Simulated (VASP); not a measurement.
# Al36C (a cell with a defect) in VASP: single point with PBE

Aim: the single point of Al36C (a cell with a defect) with PBE.

All numbers are computed with VASP 6.6.1; they aren't measurements. Logs are shortened: lines on timing, memory, paths and dates and some standing lists are left out, and cuts for length are marked.

**1. The cell of the first run**

The cell holds a defect, 37 atoms: a = 8.568 Å, b = 8.568 Å, c = 11.424 Å, α = 60.00°, β = 60.00°, γ = 60.00°.

**2. Single point, PBE**

INCAR reads:

```
ALGO = Normal ; EDIFF = 1E-6
ENCUT = 520 ; GGA = PE
GGA_COMPAT = False ; ISIF = 2
ISMEAR = 1 ; LASPH = True
LCHARG = False ; LREAL = Auto
LWAVE = False ; NBANDS = 80
NELM = 120 ; PREC = Accurate
SIGMA = 0.1
```

KPOINTS reads:

```
k-points
0
Gamma
  1 1 1
```

POSCAR reads:

```
Al36C
1.0
    0.0000000000      6.0583944000      6.0583944000
    6.0583944000      0.0000000000      6.0583944000
    8.0778592000      8.0778592000      0.0000000000
Al C
36 1
Direct
    0.0036282149     -0.0027950949     -0.0027259865
    0.0031844521      0.0086876283      0.2435768905
   -0.0087197787     -0.0030682893      0.5064326908
    0.0027586229     -0.0037270555      0.7528874756
    0.0028599317      0.3359057808     -0.0024792997
    0.0073430196      0.3334326625      0.2476928606
    0.0052508356      0.3315263007      0.4966963617
   -0.0062844007      0.3380225441      0.7508202320
    0.0014231442      0.6676177316      0.0018991544
   -0.0019947898      0.6633408425      0.2539366302
   -0.0054065124      0.6609005666      0.5041224166
   -0.0000776624      0.6660441675      0.7543473800
    0.3338549269     -0.0000281322     -0.0041471513
    0.3389260894      0.0052926919      0.2459915284
    0.3367198263      0.0020558532      0.4959591810
    0.3324386598     -0.0014003836      0.7481216801
    0.3403094860      0.3274828850     -0.0003803945
    0.3294899147      0.3343693863      0.2528456174
    0.3264199916      0.3333673778      0.5021002674
    0.3313295261      0.3300037676      0.7524816804
    0.3314430258      0.6697534472     -0.0026958588
    0.3411889644      0.6707842791      0.2440966502
    0.3292866516      0.6587291806      0.5059883302
    0.3301426669      0.6685480208      0.7528368739
    0.6618959719      0.0062570109     -0.0007148790
    0.6684707871     -0.0052222380      0.2532648275
    0.6665625772     -0.0073222629      0.5022598095
    0.6640522406     -0.0028674635      0.7525095829
    0.6609055228      0.3270654322      0.0066653978
    0.6709310922      0.3379825330      0.2483350034
    0.6620150893      0.3290635091      0.5016165474
    0.6727488823      0.3389255986      0.7434175302
    0.6699057000      0.6686484874     -0.0024229596
    0.6665838168      0.6735920503      0.2478917277
    0.6656215866      0.6705519539      0.4971200412
    0.6724576313      0.6596068873      0.7504814392
    0.1652380686      0.8346056378      0.3751582296
```

Potentials or basis: VASP PAW PBE potentials, release 64 (Al, C).

Launch:

```bash
$ cat potpaw_PBE.64/Al/POTCAR potpaw_PBE.64/C/POTCAR > POTCAR
$ mpirun -np 1 vasp_gam > vasp.out
```

OUTCAR:

```text
EDIFF = 1E-6
   ENCUT = 520
   GGA = PE
   ISIF = 2
   ISMEAR = 1
   LASPH = True
   LREAL = Auto
   NELM = 120
   PREC = Accurate

 ion  position               nearest neighbor table
   1  0.004  0.997  0.997-   4 2.80  21 2.81   9 2.81  16 2.83  13 2.83   2 2.86   8 2.87  25 2.88
                            29 2.88  10 2.90  26 2.90   5 2.90
   2  0.003  0.009  0.244-  37 2.05   5 2.81   6 2.82  13 2.83  30 2.83   1 2.86  26 2.87  14 2.88
                            22 2.90   3 2.90  27 2.92  10 2.92  11 2.98
   3  0.991  0.997  0.506-  37 2.05  28 2.81  27 2.82  31 2.83  12 2.83   4 2.86   7 2.87  11 2.88
                            23 2.90   2 2.90   6 2.92  15 2.92  14 2.98
   4  0.003  0.996  0.753-   1 2.80  24 2.81  16 2.81   9 2.83  12 2.83   3 2.86  25 2.87   8 2.88
                            32 2.88  15 2.90   7 2.90  28 2.90
   5  0.003  0.336  0.998-  12 2.80  20 2.81   2 2.81   8 2.85  33 2.85  30 2.85  13 2.86   9 2.86
                             6 2.87  17 2.87   1 2.90  29 2.92
   6  0.007  0.333  0.248-  18 2.79  10 2.82   2 2.82  14 2.83   7 2.83   9 2.84  17 2.84  30 2.86
                             5 2.87  34 2.92   3 2.92  31 2.93
   7  0.005  0.332  0.497-  18 2.78  19 2.79  10 2.81  11 2.82   6 2.83  15 2.83  32 2.83   3 2.87
                             8 2.88   4 2.90  35 2.91  31 2.92
   8  0.994  0.338  0.751-  36 2.75  32 2.79  11 2.79  19 2.85   5 2.85  12 2.86  20 2.87   1 2.87
                             4 2.88   7 2.88  29 2.89  16 2.91
   9  0.001  0.668  0.002-   1 2.81  21 2.81   4 2.83  24 2.83   6 2.84  34 2.84  12 2.84  10 2.85
[... 40 lines left out ...]
                            36 2.89  32 2.91  33 2.91   5 2.92
  30  0.671  0.338  0.248-  31 2.82   2 2.83  22 2.84  33 2.85  29 2.85  34 2.85   5 2.85   6 2.86
                            18 2.92  26 2.92  19 2.93  27 2.93
  31  0.662  0.329  0.502-  30 2.82   3 2.83  23 2.84  20 2.85  32 2.85  19 2.85  28 2.86  27 2.86
                            35 2.92   7 2.92  34 2.93   6 2.93
  32  0.673  0.339  0.743-  36 2.79   8 2.79  35 2.83   7 2.83  31 2.85  24 2.88   4 2.88  25 2.89
                            17 2.89  29 2.91  20 2.91  28 2.92
  33  0.670  0.669  0.998-  12 2.80  28 2.81  22 2.82  30 2.85  36 2.85   5 2.85  13 2.86   9 2.86
                            34 2.87  25 2.87  21 2.90  29 2.91
  34  0.667  0.674  0.248-  26 2.79  22 2.82  14 2.82  35 2.83  10 2.83   9 2.84  25 2.85  30 2.85
                            33 2.87   6 2.92  23 2.92  31 2.93
  35  0.666  0.671  0.497-  26 2.78  27 2.79  10 2.81  11 2.82  32 2.83  15 2.83  34 2.83  36 2.88
                            23 2.88  24 2.90   7 2.91  31 2.92
  36  0.672  0.660  0.750-   8 2.75  11 2.79  32 2.79  27 2.85  33 2.85  12 2.86  28 2.87  21 2.87
                            35 2.88  24 2.88  29 2.89  16 2.91
  37  0.165  0.835  0.375-   3 2.05   2 2.05  23 2.05  22 2.05  11 2.09  14 2.09

  LATTYP: Found a base centered monoclinic cell.
 ALAT       =    14.8399749405
 B/A-ratio  =     0.5773502692
 C/A-ratio  =     0.7698003589
 COS(beta)  =    -0.5773502692

  Lattice vectors:

 A1 = (   0.0000000000,  -6.0583944000,  -6.0583944000)
 A2 = (  -6.0583944000,   0.0000000000,  -6.0583944000)
 A3 = (   8.0778592000,   8.0778592000,   0.0000000000)

Analysis of symmetry for initial positions (statically):
=====================================================================
 Subroutine PRICEL returns:
 Original cell was already a primitive cell.

 Routine SETGRP: Setting up the symmetry group for a
 base centered monoclinic supercell.

 Subroutine GETGRP returns: Found  1 space group operations
 (whereof  1 operations were pure point group operations)
 out of a pool of  4 trial point group operations.

The static configuration has the point symmetry C_1 .

Analysis of symmetry for dynamics (positions and initial velocities):
=====================================================================
 Subroutine PRICEL returns:
 Original cell was already a primitive cell.

 Routine SETGRP: Setting up the symmetry group for a
 base centered monoclinic supercell.

 Subroutine GETGRP returns: Found  1 space group operations
 (whereof  1 operations were pure point group operations)
 out of a pool of  4 trial point group operations.

The dynamic configuration has the point symmetry C_1 .

 Subroutine INISYM returns: Found  1 space group operations
 (whereof  1 operations are pure point group operations),
 and found     1 'primitive' translations

----------------------------------------------------------------------------------------

                                     Primitive cell

  volume of cell :     592.9818

  direct lattice vectors                    reciprocal lattice vectors
     0.000000000  6.058394400  6.058394400    -0.082530117  0.082530117  0.082530117
     6.058394400  0.000000000  6.058394400     0.082530117 -0.082530117  0.082530117
     8.077859200  8.077859200  0.000000000     0.061897588  0.061897588 -0.061897588

  length of vectors
     8.567863527  8.567863527 11.423818036     0.142946356  0.142946356  0.107209767

  position of ions in fractional coordinates (direct lattice)
     0.003628215  0.997204905  0.997274013
     0.003184452  0.008687628  0.243576891
     0.991280221  0.996931711  0.506432691
     0.002758623  0.996272944  0.752887476
     0.002859932  0.335905781  0.997520700
     0.007343020  0.333432663  0.247692861
[... 29 lines left out ...]
     0.672457631  0.659606887  0.750481439
     0.165238069  0.834605638  0.375158230

  ion indices of the primitive-cell ions
   primitive index   ion index
                 1           1
                 2           2
                 3           3
                 4           4
                 5           5
                 6           6
[... 29 lines left out ...]
                36          36
                37          37

----------------------------------------------------------------------------------------

 KPOINTS: k-points

Automatic generation of k-mesh.
 Grid dimensions read from file:
 generate k-points for:    1    1    1

 Generating k-lattice:

  Cartesian coordinates                     Fractional coordinates (reciprocal lattice)
    -0.082530117  0.082530117  0.082530117     1.000000000  0.000000000  0.000000000
     0.082530117 -0.082530117  0.082530117     0.000000000  1.000000000  0.000000000
     0.061897588  0.061897588 -0.061897588     0.000000000  0.000000000  1.000000000

  Length of vectors
     0.142946356  0.142946356  0.107209767

  Shift w.r.t. Gamma in fractional coordinates (k-lattice)
     0.000000000  0.000000000  0.000000000

 Subroutine IBZKPT returns following result:
 ===========================================

 Found      1 irreducible k-points:

 Following reciprocal coordinates:
            Coordinates               Weight
  0.000000  0.000000  0.000000      1.000000
   k-points           NKPTS =      1   k-points in BZ     NKDIM =      1   number of bands    NBANDS=     80
   number of dos      NEDOS =    301   number of ions     NIONS =     37
   total plane-waves  NPLWV = 368640
   dimension x,y,z NGX =    64 NGY =   64 NGZ =   90
   dimension x,y,z NGXF=   128 NGYF=  128 NGZF=  180
   ions per type =              36   1
   NGX,Y,Z   is equivalent  to a cutoff of  12.42, 12.42, 13.10 a.u.
   NGXF,Y,Z  is equivalent  to a cutoff of  24.84, 24.84, 26.19 a.u.
 SYSTEM =  unknown system
   PREC   = accura    normal or accurate (medium, high low for compatibility)
   ISTART =      0    job   : 0-new  1-cont  2-samecut
   ICHARG =      2    charge: 1-file 2-atom 10-const
   ISPIN  =      1    spin polarized calculation?
   LNONCOLLINEAR =      F non collinear calculations
   LSORBIT =      F    spin-orbit coupling
   LASPH  =      T    aspherical Exc in radial PAW
   ENCUT  =  520.0 eV  38.22 Ry    6.18 a.u.  15.93 15.93 21.24*2*pi/ulx,y,z
   NELM   =    120;   NELMIN=  2; NELMDL= -5     # of ELM steps
   EDIFF  = 0.1E-05   stopping-criterion for ELM
   LREAL  =      T    real-space projection
   EDIFFG = 0.1E-04   stopping-criterion for IOM
   NSW    =      0    number of steps for IOM
   IBRION =     -1    ionic relax: 0-MD 1-quasi-New 2-CG
   NFREE  =      0    steps in history (QN), initial steepest desc. (CG)
   ISIF   =      2    stress and relaxation
   ISYM   =      2    0-nonsym 1-usesym 2-fastsym
   POTIM  = 0.5000    time-step for ionic-motion
   TEBEG  =    0.0;   TEEND  =   0.0 temperature during run
   PSTRESS=    0.0 pullay stress
   NELECT =     112.0000    total number of electrons
   NUPDOWN=      -1.0000    fix difference up-down
   EMIN   =  10.00;   EMAX   =-10.00  energy-range for DOS
   EFERMI =   0.00;   METHOD = LEGACY
   ISMEAR =     1;   SIGMA  =   0.10  broadening in eV -4-tet -1-fermi 0-gaus
   EFERMI_NEDOS =   21; number of points for ismear=-14 and -15
   IALGO  =     38    algorithm
   IMIX   =      4    mixing-type and parameters
     AMIX     =   0.40;   BMIX     =  1.00
     AMIX_MAG =   1.60;   BMIX_MAG =  1.00
  volume/ion in A,a.u.               =      16.03       108.15
  Fermi-wavevector in a.u.,A,eV,Ry     =   0.939291  1.775004 12.003992  0.882268
  Thomas-Fermi vector in A             =   2.066589
   LORBIT       =      0    0 simple, 1 ext, 2 COOP (PROOUT), +10 PAW based schemes
   GGA     = PE    functional components
   LHFCALC =     F    Hartree Fock is set to
   AEXX    =    0.0000 exact exchange contribution
   IVDW    =     0    specifies the selected vdW correction
   LEPSILON=     F    determine dielectric tensor
   LRPA    =     F    only Hartree local field effects (RPA)
 non-spin polarized calculation
 Methfessel and Paxton  Order N= 1 SIGMA  =   0.10
  energy-cutoff  :      520.00
  volume of cell :      592.98
 maximum number of plane-waves:      7995
 NGX is ok and might be reduce to    64

 number of electron     112.0000000 magnetization

 Free energy of the ion-electron system (eV)
  ---------------------------------------------------
  ext. energy  EPLUGINS =         0.00000000
  ---------------------------------------------------
  free energy    TOTEN  =      -138.80599863 eV

  energy without entropy =     -138.83590653  energy(sigma->0) =     -138.81596793

 E-fermi :   8.1193     XC(G=0): -10.2600

 val. band max:        8.0334596622   @ k =   0.0000   0.0000   0.0000
 cond. band min:       8.2322783205   @ k =   0.0000   0.0000   0.0000
 fundamental gap:      0.1988186583
 Fermi energy:         8.1193129742

 k-point     1 :       0.0000    0.0000    0.0000
  band No.  band energies     occupation
      1      -4.9197      2.00000
      2      -2.7132      2.00000
      3      -1.4428      2.00000
      4      -1.1294      2.00000
      5      -0.4709      2.00000
      6      -0.3373      2.00000
[... 60 lines left out ...]
     67       9.3116     -0.00000
     68       9.3679     -0.00000
 [bands above 68 left out]

------------------------ aborting loop because EDIFF is reached ----------------------------------------

  FORCE on cell =-STRESS in cart. coord.  units (eV):
  Direction    XX          YY          ZZ          XY          YZ          ZX
  --------------------------------------------------------------------------------------
  -------------------------------------------------------------------------------------
  Total        4.7651714      4.7440997      2.2513526    -34.5033196     26.6784755     26.6814476
  in kB       12.8750153     12.8180816      6.0829289    -93.2245090     72.0825651     72.0905952
  external PRESSURE =      10.5920086 kB  Pullay stress =       0.0000000 kB

 VOLUME and BASIS-vectors are now :
 -----------------------------------------------------------------------------
  energy-cutoff  :      520.00
  volume of cell :      592.98
      direct lattice vectors                 reciprocal lattice vectors
     0.000000000  6.058394400  6.058394400    -0.082530117  0.082530117  0.082530117
     6.058394400  0.000000000  6.058394400     0.082530117 -0.082530117  0.082530117
     8.077859200  8.077859200  0.000000000     0.061897588  0.061897588 -0.061897588

 POSITION                                       TOTAL-FORCE (eV/Angst)
 -----------------------------------------------------------------------------------
     14.09730      8.07782      6.06344         0.000536      0.000929      0.007073
      2.02021      1.98687      0.07193        -0.001150      0.005098      0.001364
     10.13070     10.09646     12.04537        -0.005407      0.005237     -0.002478
     12.11753      6.09843      6.05253        -0.002769     -0.001373     -0.003397
     10.09288      8.07516      2.05238        -0.001099     -0.002041     -0.000306
      4.02089      2.04531      2.06455         0.001747     -0.000562     -0.003847
[... 29 lines left out ...]
     10.05844     10.13630      8.07017         0.004883      0.008356     -0.001087
      8.08685      4.03155      6.05745        -0.018224      0.010215     -0.007412
 -----------------------------------------------------------------------------------
    total drift:                               -0.004368     -0.003638     -0.006105

  FREE ENERGIE OF THE ION-ELECTRON SYSTEM (eV)
  ---------------------------------------------------
  free  energy   TOTEN  =      -138.8059986323 eV

  energy  without entropy=     -138.8359065283  energy(sigma->0) =     -138.81596793
```

Run time: 2.8 min. Hardware: 1 thread of Intel Xeon 8481C, shared host; peak memory 0.72 GiB.

What came out:

```yaml
Free_energy: -138.8060 eV
Pressure: 1.1 GPa
Largest_force: 0.022 eV/Å
```

Forces in eV/Å, atoms in the order of the input:
```
Al   0.001  0.001  0.007
Al  -0.001  0.005  0.001
Al  -0.005  0.005 -0.002
Al  -0.003 -0.001 -0.003
Al  -0.001 -0.002  0.000
Al   0.002 -0.001 -0.004
Al  -0.003 -0.001  0.000
Al   0.006 -0.002  0.000
Al   0.000 -0.004 -0.002
Al  -0.003 -0.004  0.002
Al   0.000  0.000  0.000
Al  -0.001 -0.004 -0.002
Al   0.003  0.001  0.008
Al   0.001  0.003  0.001
Al   0.003 -0.001 -0.002
Al   0.002  0.003 -0.001
Al  -0.008  0.001  0.003
Al   0.005  0.000 -0.005
Al  -0.006  0.002 -0.005
Al   0.004 -0.002  0.002
Al   0.000 -0.003  0.005
Al   0.007 -0.005 -0.001
Al   0.009 -0.007  0.000
Al   0.001 -0.001 -0.003
Al   0.000 -0.007 -0.001
Al  -0.003  0.003  0.000
Al   0.003  0.000 -0.001
Al   0.000  0.000  0.000
Al  -0.006 -0.003  0.005
Al   0.005  0.006 -0.001
Al  -0.004 -0.003  0.001
Al   0.007  0.008  0.001
Al   0.003 -0.002  0.002
Al  -0.001  0.007  0.000
Al  -0.002 -0.009  0.004
Al   0.005  0.008 -0.001
C   -0.018  0.010 -0.007
```

Caveat: the k points lie up to 0.90 Å⁻¹ apart, too coarse for converged energies, forces and pressures.
